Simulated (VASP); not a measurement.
# SiW6 in VASP: a series of runs

Runs on SiW6. Level: PBE+D3(BJ). Tasks: single point.

Everything below comes from runs of VASP 6.6.1. Logs are shortened: lines on timing, memory, paths and dates and some standing lists are left out, and cuts for length are marked.

**1. The cell of the first run**

The cell holds a slab with vacuum, 7 atoms: a = 4.468 Å, b = 4.468 Å, c = 21.626 Å, α = 90.00°, β = 90.00°, γ = 120.00°.

**2. Single point, PBE+D3(BJ)**

Contents of INCAR:

```
ALGO     = Normal         # electronic algorithm
DIPOL    = 0.5 0.5 0.318
EDIFF    = 1E-6           # SCF threshold, eV
ENCUT    = 520            # plane-wave cutoff, eV
GGA      = PE             # functional
IDIPOL   = 3            
ISIF     = 2              # what is computed and relaxed
ISMEAR   = 0              # smearing method
IVDW     = 12             # dispersion correction
LASPH    = True           # aspherical terms in the spheres
LCHARG   = True           # write CHGCAR
LDIPOL   = True         
LELF     = True           # ELF
LREAL    = False          # projectors in reciprocal space
LVACPOTAV= True         
LVHAR    = True         
LWAVE    = False          # write WAVECAR
NBANDS   = 53             # bands
NELM     = 100            # most SCF steps
PREC     = Accurate       # precision mode
SIGMA    = 0.1            # smearing width, eV
```

Contents of KPOINTS:

```
k-points
0
Gamma
  6 6 1
```

Contents of POSCAR:

```
SiW6
1.0
    4.4682526257      0.0000000000      0.0000000000
   -2.2341263128      3.8696202844      0.0000000000
    0.0000000000      0.0000000000     21.6259061357
W Si
6 1
Direct
    0.6666666667      0.3333333333      0.1849633479
    0.3333333333      0.6666666667      0.2271386095
    0.0000000000      0.0000000000      0.2693138710
    0.6666666667      0.3333333333      0.3085097946
    0.3333333333      0.6666666667      0.3483008428
    0.0000000000      0.0000000000      0.3849968683
    0.8888888889      0.4444444444      0.5005989607
```

Potentials or basis: VASP PAW PBE potentials, release 64 (W_sv, Si).

On the command line:

```
> cat potpaw_PBE.64/W_sv/POTCAR potpaw_PBE.64/Si/POTCAR > POTCAR
> mpirun -np 1 vasp_std > vasp.out
```

OUTCAR:

```text
EDIFF = 1E-6
   ENCUT = 520
   GGA = PE
   ISIF = 2
   ISMEAR = 0
   IVDW = 12
   LASPH = True
   LREAL = False
   NELM = 100
   PREC = Accurate
 IVDW          = 12

 ion  position               nearest neighbor table
   1  0.667  0.333  0.185-   4 2.67   2 2.74   2 2.74   2 2.74   3 3.16   3 3.16   3 3.16
   2  0.333  0.667  0.227-   5 2.62   3 2.74   3 2.74   3 2.74   1 2.74   1 2.74   1 2.74   4 3.12
                             4 3.12   4 3.12
   3  0.000  0.000  0.269-   6 2.50   4 2.72   4 2.72   4 2.72   2 2.74   2 2.74   2 2.74   5 3.09
                             5 3.09   5 3.09   1 3.16   1 3.16   1 3.16
   4  0.667  0.333  0.309-   1 2.67   3 2.72   3 2.72   3 2.72   5 2.72   5 2.72   5 2.72   6 3.06
                             6 3.06   6 3.06   2 3.12   2 3.12   2 3.12
   5  0.333  0.667  0.348-   2 2.62   6 2.70   6 2.70   6 2.70   4 2.72   4 2.72   4 2.72   3 3.09
                             3 3.09   3 3.09
   6  0.000  0.000  0.385-   3 2.50   5 2.70   5 2.70   5 2.70   4 3.06   4 3.06   4 3.06
   7  0.889  0.444  0.501-

  LATTYP: Found a hexagonal cell.
 ALAT       =     4.4682526257
 C/A-ratio  =     4.8399022945

  Lattice vectors:

 A1 = (   4.4682526257,   0.0000000000,   0.0000000000)
 A2 = (  -2.2341263128,   3.8696202844,   0.0000000000)
 A3 = (   0.0000000000,   0.0000000000,  21.6259061357)

Analysis of symmetry for initial positions (statically):
=====================================================================
 Subroutine PRICEL returns:
 Original cell was already a primitive cell.

 Routine SETGRP: Setting up the symmetry group for a
 hexagonal supercell.

 Subroutine GETGRP returns: Found  2 space group operations
 (whereof  2 operations were pure point group operations)
 out of a pool of 24 trial point group operations.

The static configuration has the point symmetry C_1h.

Analysis of symmetry for dynamics (positions and initial velocities):
=====================================================================
 Subroutine PRICEL returns:
 Original cell was already a primitive cell.

 Routine SETGRP: Setting up the symmetry group for a
 hexagonal supercell.

 Subroutine GETGRP returns: Found  2 space group operations
 (whereof  2 operations were pure point group operations)
 out of a pool of 24 trial point group operations.

The dynamic configuration has the point symmetry C_1h.

 Subroutine INISYM returns: Found  2 space group operations
 (whereof  2 operations are pure point group operations),
 and found     1 'primitive' translations

----------------------------------------------------------------------------------------

                                     Primitive cell

  volume of cell :     373.9215

  direct lattice vectors                    reciprocal lattice vectors
     4.468252626  0.000000000  0.000000000     0.223801133  0.129211644  0.000000000
    -2.234126313  3.869620284  0.000000000     0.000000000  0.258423289  0.000000000
     0.000000000  0.000000000 21.625906136     0.000000000  0.000000000  0.046240837

  length of vectors
     4.468252626  4.468252626 21.625906136     0.258423289  0.258423289  0.046240837

  position of ions in fractional coordinates (direct lattice)
     0.666666667  0.333333333  0.184963348
     0.333333333  0.666666667  0.227138610
     0.000000000  0.000000000  0.269313871
     0.666666667  0.333333333  0.308509795
     0.333333333  0.666666667  0.348300843
     0.000000000  0.000000000  0.384996868
     0.888888889  0.444444444  0.500598961

  ion indices of the primitive-cell ions
   primitive index   ion index
                 1           1
                 2           2
                 3           3
                 4           4
                 5           5
                 6           6
                 7           7

----------------------------------------------------------------------------------------

 KPOINTS: k-points

Automatic generation of k-mesh.
 Grid dimensions read from file:
 generate k-points for:    6    6    1

 Generating k-lattice:

  Cartesian coordinates                     Fractional coordinates (reciprocal lattice)
     0.037300189  0.021535274  0.000000000     0.166666667  0.000000000  0.000000000
     0.000000000  0.043070548  0.000000000     0.000000000  0.166666667  0.000000000
     0.000000000  0.000000000  0.046240837     0.000000000  0.000000000  1.000000000

  Length of vectors
     0.043070548  0.043070548  0.046240837

  Shift w.r.t. Gamma in fractional coordinates (k-lattice)
     0.000000000  0.000000000  0.000000000

 Subroutine IBZKPT returns following result:
 ===========================================

 Found     13 irreducible k-points:

 Following reciprocal coordinates:
            Coordinates               Weight
  0.000000  0.000000  0.000000      1.000000
  0.166667 -0.000000  0.000000      2.000000
  0.000000  0.166667  0.000000      4.000000
  0.333333 -0.000000  0.000000      2.000000
  0.000000  0.333333  0.000000      4.000000
  0.500000 -0.000000  0.000000      1.000000
  0.000000  0.500000  0.000000      2.000000
  0.166667  0.166667  0.000000      4.000000
 -0.166667  0.333333  0.000000      2.000000
  0.333333  0.166667  0.000000      4.000000
 -0.166667  0.500000  0.000000      4.000000
  0.500000  0.333333  0.000000      4.000000
  0.333333  0.333333  0.000000      2.000000
   k-points           NKPTS =     13   k-points in BZ     NKDIM =     13   number of bands    NBANDS=     53
   number of dos      NEDOS =    301   number of ions     NIONS =      7
   total plane-waves  NPLWV = 209952
   dimension x,y,z NGX =    36 NGY =   36 NGZ =  162
   dimension x,y,z NGXF=    72 NGYF=   72 NGZF=  324
   ions per type =               6   1
   NGX,Y,Z   is equivalent  to a cutoff of  13.39, 13.39, 12.45 a.u.
   NGXF,Y,Z  is equivalent  to a cutoff of  26.79, 26.79, 24.91 a.u.
 SYSTEM =  unknown system
   PREC   = accura    normal or accurate (medium, high low for compatibility)
   ISTART =      0    job   : 0-new  1-cont  2-samecut
   ICHARG =      2    charge: 1-file 2-atom 10-const
   ISPIN  =      1    spin polarized calculation?
   LNONCOLLINEAR =      F non collinear calculations
   LSORBIT =      F    spin-orbit coupling
   LASPH  =      T    aspherical Exc in radial PAW
   ENCUT  =  520.0 eV  38.22 Ry    6.18 a.u.   8.31  8.31 40.21*2*pi/ulx,y,z
   NELM   =    100;   NELMIN=  2; NELMDL= -5     # of ELM steps
   EDIFF  = 0.1E-05   stopping-criterion for ELM
   LREAL  =      F    real-space projection
   EDIFFG = 0.1E-04   stopping-criterion for IOM
   NSW    =      0    number of steps for IOM
   IBRION =     -1    ionic relax: 0-MD 1-quasi-New 2-CG
   NFREE  =      0    steps in history (QN), initial steepest desc. (CG)
   ISIF   =      2    stress and relaxation
   ISYM   =      2    0-nonsym 1-usesym 2-fastsym
   POTIM  = 0.5000    time-step for ionic-motion
   TEBEG  =    0.0;   TEEND  =   0.0 temperature during run
   PSTRESS=    0.0 pullay stress
   NELECT =      88.0000    total number of electrons
   NUPDOWN=      -1.0000    fix difference up-down
   EMIN   =  10.00;   EMAX   =-10.00  energy-range for DOS
   EFERMI =   0.00;   METHOD = LEGACY
   ISMEAR =     0;   SIGMA  =   0.10  broadening in eV -4-tet -1-fermi 0-gaus
   EFERMI_NEDOS =   21; number of points for ismear=-14 and -15
   IALGO  =     38    algorithm
   IMIX   =      4    mixing-type and parameters
     AMIX     =   0.40;   BMIX     =  1.00
     AMIX_MAG =   1.60;   BMIX_MAG =  1.00
  volume/ion in A,a.u.               =      53.42       360.48
  Fermi-wavevector in a.u.,A,eV,Ry     =   1.010747  1.910034 13.899828  1.021609
  Thomas-Fermi vector in A             =   2.143754
   LORBIT       =      0    0 simple, 1 ext, 2 COOP (PROOUT), +10 PAW based schemes
   GGA     = PE    functional components
   LHFCALC =     F    Hartree Fock is set to
   AEXX    =    0.0000 exact exchange contribution
   IVDW    =    12    specifies the selected vdW correction
   LEPSILON=     F    determine dielectric tensor
   LRPA    =     F    only Hartree local field effects (RPA)
 non-spin polarized calculation
 Gauss-broadening in eV      SIGMA  =   0.10
  energy-cutoff  :      520.00
  volume of cell :      373.92
 maximum number of plane-waves:     10113
 NGX is ok and might be reduce to    36

 dipolmoment           0.000000      0.000000     -0.152519 electrons x Angstroem

 number of electron      88.0000001 magnetization

 dipolmoment           0.000000      0.000000      0.049844 electrons x Angstroem

 Free energy of the ion-electron system (eV)
  ---------------------------------------------------
  ext. energy  EPLUGINS =         0.00000000
  ---------------------------------------------------
  free energy    TOTEN  =       -73.03699439 eV

  energy without entropy =      -72.99674597  energy(sigma->0) =      -73.01687018

 E-fermi :   0.3510     XC(G=0):  -5.3161

 val. band max:        0.3443793001   @ k =   0.5000  -0.0000   0.0000
 cond. band min:       0.3667946541   @ k =   0.0000   0.5000   0.0000
 fundamental gap:      0.0224153541
 Fermi energy:         0.3509822381

 k-point     1 :       0.0000    0.0000    0.0000
  band No.  band energies     occupation
      1     -73.6600      2.00000
      2     -73.5343      2.00000
      3     -73.5342      2.00000
      4     -73.4426      2.00000
      5     -73.3519      2.00000
      6     -73.2809      2.00000
[... 45 lines left out ...]
     52       2.7750      0.00000
     53       2.8784      0.00000

 k-point     2 :       0.1667   -0.0000    0.0000
  band No.  band energies     occupation
      1     -73.6516      2.00000
      2     -73.5390      2.00000
      3     -73.5325      2.00000
      4     -73.4383      2.00000
      5     -73.3582      2.00000
      6     -73.2847      2.00000
[... 45 lines left out ...]
     52       2.6739      0.00000
     53       2.9773      0.00000
[... 558 lines left out ...]
     52       2.2432      0.00000
     53       2.4572      0.00000

 k-point    13 :       0.3333    0.3333    0.0000
  band No.  band energies     occupation
      1     -73.6135      2.00000
      2     -73.5625      2.00000
      3     -73.5265      2.00000
      4     -73.4092      2.00000
      5     -73.3950      2.00000
      6     -73.2985      2.00000
[... 45 lines left out ...]
     52       1.8307      0.00000
     53       2.3221      0.00000

------------------------ aborting loop because EDIFF is reached ----------------------------------------

 Edisp (eV)   -2.88303

 E8    (eV) :    -1.5118

  FORCE on cell =-STRESS in cart. coord.  units (eV):
  Direction    XX          YY          ZZ          XY          YZ          ZX
  --------------------------------------------------------------------------------------
  -------------------------------------------------------------------------------------
  Total      -8.29660    -8.55045    -8.34356     0.21984     0.43666     0.75631
  in kB     -35.54924   -36.63695   -35.75047     0.94198     1.87098     3.24064
  external pressure =      -35.98 kB  Pullay stress =        0.00 kB

 VOLUME and BASIS-vectors are now :
 -----------------------------------------------------------------------------
  energy-cutoff  :      520.00
  volume of cell :      373.92
      direct lattice vectors                 reciprocal lattice vectors
     4.468252626  0.000000000  0.000000000     0.223801133  0.129211644  0.000000000
    -2.234126313  3.869620284  0.000000000     0.000000000  0.258423289  0.000000000
     0.000000000  0.000000000 21.625906136     0.000000000  0.000000000  0.046240837

 POSITION                                       TOTAL-FORCE (eV/Angst)
 -----------------------------------------------------------------------------------
      2.23413      1.28987      4.00000         0.145866      0.084216      2.039080
     -0.00000      2.57975      4.91208        -0.057951     -0.033458     -0.717246
      0.00000      0.00000      5.82416        -0.088078     -0.050852     -1.804838
      2.23413      1.28987      6.67180        -0.173864     -0.100380      0.093769
     -0.00000      2.57975      7.53232        -0.080552     -0.046506      1.036266
      0.00000      0.00000      8.32591         0.007498      0.004329      1.518522
      2.97884      1.71983     10.82591         0.247079      0.142651     -2.165554
 -----------------------------------------------------------------------------------
    total drift:                               -0.000024     -0.000014     -0.000496

  FREE ENERGIE OF THE ION-ELECTRON SYSTEM (eV)
  ---------------------------------------------------
  free  energy   TOTEN  =       -75.9200225200 eV

  energy  without entropy=      -75.8797741028  energy(sigma->0) =      -75.89989831

 vacuum level on the upper side and lower side of the slab         4.813         4.292
```

Wall time 11 min (1 thread of Intel Xeon Platinum 8259CL at 2.50GHz (Skylake/Cascade Lake), shared host); peak memory 0.6 GiB.

What came out:

```
Free energy                : -75.9200 eV
Largest force              : 2.184 eV/Å
Band gap on the k mesh     : zero (bands 44 and 45 overlap by 0.03 eV)
Dispersion energy per atom : -0.412 eV
```

Forces in eV/Å, atoms in the order of the input:
```
W    0.146  0.084  2.039
W   -0.058 -0.033 -0.717
W   -0.088 -0.051 -1.805
W   -0.174 -0.100  0.094
W   -0.081 -0.047  1.036
W    0.007  0.004  1.519
Si   0.247  0.143 -2.166
```

Caveat: spin-orbit coupling is left out, which moves the levels of the heavy elements.

**3. Single point, PBE+D3(BJ)**

Contents of INCAR:

```
ALGO = Normal ; DIPOL = 0.5 0.5 0.318
EDIFF = 1E-6 ; ENCUT = 520
GGA = PE ; IDIPOL = 3
ISIF = 2 ; ISMEAR = 0
IVDW = 12 ; LASPH = True
LCHARG = False ; LDIPOL = True
LREAL = False ; LWAVE = False
NBANDS = 53 ; NELM = 100
PREC = Accurate ; SIGMA = 0.1
```

KPOINTS is that of step 2.

Changes to POSCAR since step 2:

```diff
@@ -14,2 +14,2 @@
     0.0000000000      0.0000000000      0.3849968683
-    0.8888888889      0.4444444444      0.5005989607
+    0.1111111111      0.2222222222      0.5005989607
```

Potentials or basis: VASP PAW PBE potentials, release 64 (W_sv, Si).

On the command line:

```
> cat potpaw_PBE.64/W_sv/POTCAR potpaw_PBE.64/Si/POTCAR > POTCAR
> mpirun -np 1 vasp_std > vasp.out
```

Run time: 10 min. Hardware: 1 thread of Intel Xeon Platinum 8259CL at 2.50GHz (Skylake/Cascade Lake), shared host; peak memory 0.59 GiB.

The run converged. Its results:

```
Free energy                : -76.1929 eV
Largest force              : 2.389 eV/Å
Band gap on the k mesh     : zero (bands 44 and 45 overlap by 0.34 eV)
Dispersion energy per atom : -0.408 eV
```

Forces on the atoms (eV/Å):
```
W    0.000  0.096  2.106
W    0.000 -0.062 -0.650
W    0.000  0.142 -2.385
W    0.000 -0.199 -0.285
W    0.000 -0.393  0.894
W    0.000  0.214  1.857
Si   0.000  0.202 -1.538
```

Levels at points of the mesh, in eV from the Fermi level:
```csv
k point,band 42,band 43,band 44,band 45,band 46,band 47
"(0.00, 0.00, 0.00)",-1.07,-1.06,-0.41,0.78,0.94,1.23
"(0.50, 0.00, 0.00)",-0.76,-0.24,0.05,0.28,0.47,0.62
"(0.00, 0.50, 0.00)",-0.75,-0.22,0.04,0.10,0.29,0.60
```

Caveat: spin-orbit coupling is left out, which moves the levels of the heavy elements.

(Continued in part 2 of 2.)

The gap in the log of VASP goes by the Fermi energy; the results here count the filled bands.